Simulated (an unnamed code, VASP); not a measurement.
# One calculation of PbS, two programs

Contents of POSCAR:

```
PbS
1.0
    4.0896976867      0.0000000000      0.0000000000
   -2.0448488433      3.5417820905      0.0000000000
    0.0000000000      0.0000000000      3.7881670000
Pb S
1 1
Direct
    0.0000000000      0.0000000000      0.0000000000
    0.6666666667      0.3333333333      0.5000000000
```

The input INCAR.step1:

```
PREC     = Accurate       # precision mode
ENCUT    = 520            # plane-wave cutoff, eV
EDIFF    = 1E-5           # SCF threshold, eV
ISMEAR   = -1             # smearing method
SIGMA    = 0.05           # smearing width, eV
LREAL    = F              # projectors in reciprocal space
LASPH    = T              # aspherical terms in the spheres
NELM     = 80             # most SCF steps
ALGO     = Normal         # electronic algorithm
ISIF     = 2              # what is computed and relaxed
LWAVE    = T              # write WAVECAR
NBANDS   = 17             # bands
GGA      = PE             # functional
```

Contents of INCAR.step2:

```
PREC     = Accurate       # precision mode
ENCUT    = 520            # plane-wave cutoff, eV
EDIFF    = 1E-6           # SCF threshold, eV
ISMEAR   = -1             # smearing method
SIGMA    = 0.05           # smearing width, eV
LREAL    = F              # projectors in reciprocal space
LASPH    = T              # aspherical terms in the spheres
NELM     = 80             # most SCF steps
ALGO     = Normal         # electronic algorithm
ISIF     = 2              # what is computed and relaxed
LWAVE    = F              # write WAVECAR
LCHARG   = T              # write CHGCAR
GGA      = PE             # functional
LHFCALC  = T              # exact exchange
HFSCREEN = 0.2079         # screening, 1/A
PRECFOCK = Normal       
LELF     = T              # ELF
LVHAR    = T            
NBANDS   = 17             # bands
ISTART   = 1
```

File KPOINTS:

```
regular mesh
0
Gamma
  4 4 4
```

File input.yaml:

```yaml
crystal:
  lattice:
    - [4.0896976867, 0.0, 0.0]
    - [-2.0448488433, 3.5417820905, 0.0]
    - [0.0, 0.0, 3.788167]
  atoms:
    - { symbol: Pb, position: [0.0, 0.0, 0.0] }
    - { symbol: S, position: [0.6666666667, 0.3333333333, 0.5] }
kpoints:
  mp_grid: { grid: [4, 4, 4] }
scf:
  occupations: { method: fermi_dirac, width: 0.05 }
hamiltonian:
  xc: hse06
  pseudopotentials: { kind: all_electron, datasets: crystal }
output:
  forces: true
  stress: true
```

Alike in both runs: task single point; functional HSE06; k mesh 4 × 4 × 4; occupations fermi-dirac, width 0.05 eV; no spin polarisation.

|  | VASP | unnamed code |
| --- | --- | --- |
| version | VASP 6.6.1 | unnamed code |
| potentials or method | VASP PAW PBE potentials, release 64 (Pb_d, S), cutoff 520 eV | all-electron PAW datasets made for the crystal |

|  | VASP | unnamed code | unnamed code less VASP |
| --- | --- | --- | --- |
| gap on the k mesh at the Fermi level (eV) | 0.64 | 0.64 | -0.004 |
| least direct gap on the mesh (eV) | 1.34 | 1.33 | -0.010 |
| pressure (GPa) | -1.2 | -1.1 | +0.11 |
| traceless stress, the component that is largest in VASP (GPa) | 0.18 | 0.20 | +0.025 |

The unnamed code ran all-electron here, and VASP with PAW potentials.

The k mesh is coarse, so the values compare programs but aren't converged. Spin-orbit coupling is off throughout. Noted on the unnamed code's run: the program warned that the printed levels may be off, so bands, gaps and densities of states are rough.

Time and hardware:

- unnamed code: 70 s of wall time on 1 thread of an Intel Xeon at 2.7 GHz, started by `dft run input.yaml --threads 1 --pin off --max-ram 3072MiB --backend cpu --events-out ev --progress --plain --runs-dir out`.

Each run was timed once on a host shared with other jobs, which can slow it. A run may also have computed things that aren't shown. The unnamed code was a development build. These times show the scale of the cost.
